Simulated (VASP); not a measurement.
# Al (Im-3m) in VASP: further runs

The runs below take Al through single point, relaxation of cell and atoms, with PBE, LDA.

Everything below comes from runs of VASP 6.6.1. Logs are shortened: lines on timing, memory, paths and dates and some standing lists are left out, and cuts for length are marked.

## (1) The cell of the first run

Symmetry: Im-3m, No. 229, cubic system. Conventional cell: a = 3.236 Å, b = 3.236 Å, c = 3.236 Å, α = 90.00°, β = 90.00°, γ = 90.00°. Al (site symmetry m-3m) has 14 Al at 2.80 to 3.24 Å within 3.7 Å.

## (2) Single point, PBE

Contents of INCAR:

```
PREC = Accurate ; ENCUT = 520
EDIFF = 1E-7 ; ISMEAR = -1
SIGMA = 0.05 ; LREAL = F
LASPH = T ; NELM = 80
ALGO = Normal ; ISIF = 2
LWAVE = F ; LCHARG = T
GGA = PE ; LELF = T
LVHAR = T ; NBANDS = 8
```

Contents of KPOINTS:

```
regular mesh
0
Gamma
  19 19 19
```

Contents of POSCAR:

```
Al
1.0
   -1.6177882346      1.6177882346      1.6177882346
    1.6177882346     -1.6177882346      1.6177882346
    1.6177882346      1.6177882346     -1.6177882346
Al
1
Direct
    0.0000000000      0.0000000000      0.0000000000
```

Potentials or basis: VASP PAW PBE potentials, release 64 (Al).

Command:

```console
cat potpaw_PBE.64/Al/POTCAR > POTCAR
mpirun -np 1 vasp_std > vasp.out
```

OUTCAR:

```text
PREC = Accurate
   ENCUT = 520
   EDIFF = 1E-7
   ISMEAR = -1
   LREAL = F
   LASPH = T
   NELM = 80
   ISIF = 2
   GGA = PE

 ion  position               nearest neighbor table
   1  0.000  0.000  0.000-

  LATTYP: Found a body centered cubic cell.
 ALAT       =     3.2355764692

  Lattice vectors:

 A1 = (  -1.6177882346,   1.6177882346,   1.6177882346)
 A2 = (   1.6177882346,  -1.6177882346,   1.6177882346)
 A3 = (   1.6177882346,   1.6177882346,  -1.6177882346)

Analysis of symmetry for initial positions (statically):
=====================================================================
 Subroutine PRICEL returns:
 Original cell was already a primitive cell.

 Routine SETGRP: Setting up the symmetry group for a
 body centered cubic supercell.

 Subroutine GETGRP returns: Found 48 space group operations
 (whereof 48 operations were pure point group operations)
 out of a pool of 48 trial point group operations.

The static configuration has the point symmetry O_h .

Analysis of symmetry for dynamics (positions and initial velocities):
=====================================================================
 Subroutine PRICEL returns:
 Original cell was already a primitive cell.

 Routine SETGRP: Setting up the symmetry group for a
 body centered cubic supercell.

 Subroutine GETGRP returns: Found 48 space group operations
 (whereof 48 operations were pure point group operations)
 out of a pool of 48 trial point group operations.

The dynamic configuration has the point symmetry O_h .

 Subroutine INISYM returns: Found 48 space group operations
 (whereof 48 operations are pure point group operations),
 and found     1 'primitive' translations

----------------------------------------------------------------------------------------

                                     Primitive cell

  volume of cell :      16.9366

  direct lattice vectors                    reciprocal lattice vectors
    -1.617788235  1.617788235  1.617788235     0.000000000  0.309063936  0.309063936
     1.617788235 -1.617788235  1.617788235     0.309063936  0.000000000  0.309063936
     1.617788235  1.617788235 -1.617788235     0.309063936  0.309063936  0.000000000

  length of vectors
     2.802091418  2.802091418  2.802091418     0.437082410  0.437082410  0.437082410

  position of ions in fractional coordinates (direct lattice)
     0.000000000  0.000000000  0.000000000

  ion indices of the primitive-cell ions
   primitive index   ion index
                 1           1

[... 71 lines left out ...]
   EDIFF  = 0.1E-06   stopping-criterion for ELM
   LREAL  =      F    real-space projection
   EDIFFG = 0.1E-05   stopping-criterion for IOM
   NSW    =      0    number of steps for IOM
   IBRION =     -1    ionic relax: 0-MD 1-quasi-New 2-CG
   NFREE  =      0    steps in history (QN), initial steepest desc. (CG)
   ISIF   =      2    stress and relaxation
   ISYM   =      2    0-nonsym 1-usesym 2-fastsym
   POTIM  = 0.5000    time-step for ionic-motion
   TEBEG  =    0.0;   TEEND  =   0.0 temperature during run
   PSTRESS=    0.0 pullay stress
   NELECT =       3.0000    total number of electrons
   NUPDOWN=      -1.0000    fix difference up-down
   EMIN   =  10.00;   EMAX   =-10.00  energy-range for DOS
   EFERMI =   0.00;   METHOD = LEGACY
   ISMEAR =    -1;   SIGMA  =   0.05  broadening in eV -4-tet -1-fermi 0-gaus
   EFERMI_NEDOS =   21; number of points for ismear=-14 and -15
   IALGO  =     38    algorithm
   IMIX   =      4    mixing-type and parameters
     AMIX     =   0.40;   BMIX     =  1.00
     AMIX_MAG =   1.60;   BMIX_MAG =  1.00
  volume/ion in A,a.u.               =      16.94       114.29
  Fermi-wavevector in a.u.,A,eV,Ry     =   0.919405  1.737424 11.501083  0.845306
  Thomas-Fermi vector in A             =   2.044595
   LORBIT       =      0    0 simple, 1 ext, 2 COOP (PROOUT), +10 PAW based schemes
   GGA     = PE    functional components
   LHFCALC =     F    Hartree Fock is set to
   AEXX    =    0.0000 exact exchange contribution
   IVDW    =     0    specifies the selected vdW correction
   LEPSILON=     F    determine dielectric tensor
   LRPA    =     F    only Hartree local field effects (RPA)
 non-spin polarized calculation
  energy-cutoff  :      520.00
  volume of cell :       16.94
 maximum number of plane-waves:       469
 NGX is ok and might be reduce to    24
   NGX = 11   NGY = 11   NGZ = 11

 number of electron       3.0000000 magnetization

 Free energy of the ion-electron system (eV)
  ---------------------------------------------------
  ext. energy  EPLUGINS =         0.00000000
  ---------------------------------------------------
  free energy    TOTEN  =        -3.65269724 eV

  energy without entropy =       -3.64921008  energy(sigma->0) =       -3.65095366

 E-fermi :   7.7497     XC(G=0): -10.1068

 val. band max:        7.7016641321   @ k =  -0.3684  -0.4211   0.1053
 cond. band min:       7.7545887350   @ k =   0.2632   0.1579   0.1053
 fundamental gap:      0.0529246029
 Fermi energy:         7.7497274574

 k-point     1 :       0.0000    0.0000    0.0000
  band No.  band energies     occupation
      1      -3.2199      2.00000
      2      20.8425      0.00000
      3      20.8425      0.00000
      4      20.8425      0.00000
      5      22.0547      0.00000
      6      22.0547      0.00000
      7      22.0547      0.00000
      8      23.8498      0.00000
[... 243 lines left out ...]
 k-point    24 :       0.3158    0.1053    0.0000
  band No.  band energies     occupation
      1       0.8015      2.00000
      2       7.9156      0.06995
      3      13.3352      0.00000
      4      15.9935      0.00000
      5      19.2791      0.00000
      6      21.6747      0.00000
      7      24.8978      0.00000
      8      28.6709      0.00000

 [... further k-points ...]
[... 5 lines left out ...]
  --------------------------------------------------------------------------------------
  -------------------------------------------------------------------------------------
  Total       -0.0015385     -0.0015385     -0.0015385      0.0000000      0.0000000      0.0000000
  in kB       -0.1455397     -0.1455397     -0.1455397      0.0000000      0.0000000      0.0000000
  external PRESSURE =      -0.1455397 kB  Pullay stress =       0.0000000 kB

 VOLUME and BASIS-vectors are now :
 -----------------------------------------------------------------------------
  energy-cutoff  :      520.00
  volume of cell :       16.94
      direct lattice vectors                 reciprocal lattice vectors
    -1.617788235  1.617788235  1.617788235     0.000000000  0.309063936  0.309063936
     1.617788235 -1.617788235  1.617788235     0.309063936  0.000000000  0.309063936
     1.617788235  1.617788235 -1.617788235     0.309063936  0.309063936  0.000000000

 POSITION                                       TOTAL-FORCE (eV/Angst)
 -----------------------------------------------------------------------------------
      0.00000      0.00000      0.00000         0.000000     -0.000000      0.000000
 -----------------------------------------------------------------------------------
    total drift:                                0.000000      0.000000      0.000000

  FREE ENERGIE OF THE ION-ELECTRON SYSTEM (eV)
  ---------------------------------------------------
  free  energy   TOTEN  =        -3.6526972440 eV

  energy  without entropy=       -3.6492100837  energy(sigma->0) =       -3.65095366
```

It took 14 s on 1 thread of Intel Xeon Platinum 8488C (Sapphire Rapids), shared host; peak memory 0.14 GiB.

Results:

```
Free energy : -3.6527 eV
Pressure    : 0.0 GPa
```

## (3) Single point, LDA

Contents of INCAR:

```
SYSTEM = Al
PREC = Accurate ; ENCUT = 520
EDIFF = 1E-6 ; ISMEAR = -1
SIGMA = 0.05 ; LREAL = .FALSE.
LASPH = .TRUE. ; NELM = 60
ALGO = Normal ; ISIF = 2
LWAVE = .FALSE. ; LCHARG = .FALSE.
NBANDS = 8
```

Contents of KPOINTS:

```
Automatic mesh
0
G
  19 19 19
  0 0 0
```

POSCAR is that of step 2.

Potentials or basis: VASP PAW LDA potentials, release 64 (Al).

Command:

```console
cat potpaw_LDA.64/Al/POTCAR > POTCAR
mpirun -np 1 vasp_std > vasp.out
```

It took 14 s on 1 thread of Intel Xeon Platinum 8488C (Sapphire Rapids), shared host; peak memory 0.14 GiB.

Results (log left out):

```yaml
Free_energy: -4.0872 eV
Pressure: -2.9 GPa
```

Levels at points of the mesh, in eV from the Fermi level:
```
           k point  band 1  band 2  band 3  band 4
(0.00, 0.00, 0.00)  -10.93   13.03   13.03   13.03
```

## (4) Single point, PBE

Contents of INCAR:

```
SYSTEM = Al
  ALGO = Normal
  EDIFF = 1E-7
  ENCUT = 520
  GGA = PE
  ISIF = 2
  ISMEAR = -1
  LASPH = .TRUE.
  LCHARG = .FALSE.
  LREAL = .FALSE.
  LWAVE = .FALSE.
  NBANDS = 8
  NELM = 100
  PREC = Accurate
  SIGMA = 0.05
```

Contents of KPOINTS:

```
k-points
0
G
  19 19 19
  0 0 0
```

POSCAR is that of step 3.

Potentials or basis: VASP PAW PBE potentials, release 64 (Al).

Command:

```console
cat potpaw_PBE.64/Al/POTCAR > POTCAR
mpirun -np 1 vasp_std > vasp.out
```

Run time: 11 s. Hardware: 1 thread of Intel Xeon Platinum 8488C (Sapphire Rapids), shared host; peak memory 0.14 GiB.

Results (log left out):

```
Free energy : -3.6527 eV
Pressure    : 0.0 GPa
```

Levels at points of the mesh, in eV from the Fermi level:
| k point | band 1 | band 2 | band 3 | band 4 |
| --- | --- | --- | --- | --- |
| (0.00, 0.00, 0.00) | -10.97 | 13.09 | 13.09 | 13.09 |

## (5) Relaxation of cell and atoms, PBE

This run uses another cell than the first one, of 14.25 Å³/atom, 0.841 times its volume.

Contents of INCAR:

```
SYSTEM = Al
ALGO = Normal ; EDIFF = 1E-6
EDIFFG = -0.005 ; ENCUT = 600
GGA = PE ; IBRION = 2
ISIF = 3 ; ISMEAR = -1
LASPH = .TRUE. ; LCHARG = .FALSE.
LREAL = .FALSE. ; LWAVE = .FALSE.
NELM = 60 ; NSW = 100
PREC = Accurate ; SIGMA = 0.05
```

KPOINTS is that of step 4.

Contents of POSCAR:

```
Al
1.0
   -1.5272440488      1.5272440488      1.5272440488
    1.5272440488     -1.5272440488      1.5272440488
    1.5272440488      1.5272440488     -1.5272440488
Al
1
Direct
    0.0000000000      0.0000000000      0.0000000000
```

Command:

```console
cat potpaw_PBE.64/Al/POTCAR > POTCAR
mpirun -np 1 vasp_std > vasp.out
```

It took 24 s on 1 thread of Intel Xeon Platinum 8488C (Sapphire Rapids), shared host; peak memory 0.14 GiB.

It converged, with:

```yaml
Free_energy: -3.6526 eV
Relaxed_volume: 16.93 Å³/atom
Relaxed_cell: a = 2.802 Å, b = 2.802 Å, c = 2.802 Å, α = 109.47°, β = 109.47°, γ = 109.47°
Space_group_after_relaxing_to_0.05_Å: Im-3m (No. 229)
Energy_gained_by_relaxing: 124.6 meV/atom
Ionic_steps: 5
Pressure_after_relaxing: 0.0 GPa
```

Step by step:
```
step  energy change (eV)  largest force (eV/Å)  pressure (GPa)  volume (Å³)
   1              0.0000                0.0000           17.27        14.25
   2             -0.1184                0.0000           -2.67        17.66
   3             -0.1246                0.0000            0.11        16.91
   4             -0.1246                0.0000           -0.12        16.96
   5             -0.1246                0.0000           -0.01        16.93
```

Final structure:
```yaml
crystal:
  lattice:
    - [-1.61766, 1.61766, 1.61766]
    - [1.61766, -1.61766, 1.61766]
    - [1.61766, 1.61766, -1.61766]
  atoms:
    - { symbol: Al, position: [0.00000, 0.00000, 0.00000] }
```

Levels at points of the mesh, in eV from the Fermi level:
```tsv
k point	band 1	band 2	band 3	band 4
(0.00, 0.00, 0.00)	-10.97	13.09	13.09	13.09
```

Caveat: the volume moved by over 15 % at a fixed basis, so the end points are rough.

## (6) Summary

```csv
task,level,potentials or basis,cell,cutoff (eV),gap on the mesh (eV),pressure (GPa)
single point,PBE,"VASP PAW PBE potentials, release 64 (Al)","a = 2.802 Å, angles 109.5°, 1 atom",520,none,0.0
single point,LDA,"VASP PAW LDA potentials, release 64 (Al)","a = 2.802 Å, angles 109.5°, 1 atom",520,none,-2.9
relaxation of cell and atoms,PBE,"VASP PAW PBE potentials, release 64 (Al)","relaxed from a = 2.645 Å, angles 109.5°, 1 atom",600,none,0.0
```

Alike in all rows: no spin polarisation; k mesh 19 × 19 × 19; smearing fermi-dirac 0.05 eV.

Caveats: the volume moved by over 15 % at a fixed basis, so the end points are rough (some runs).

Absolute energies hang on the potentials; compare differences alone.
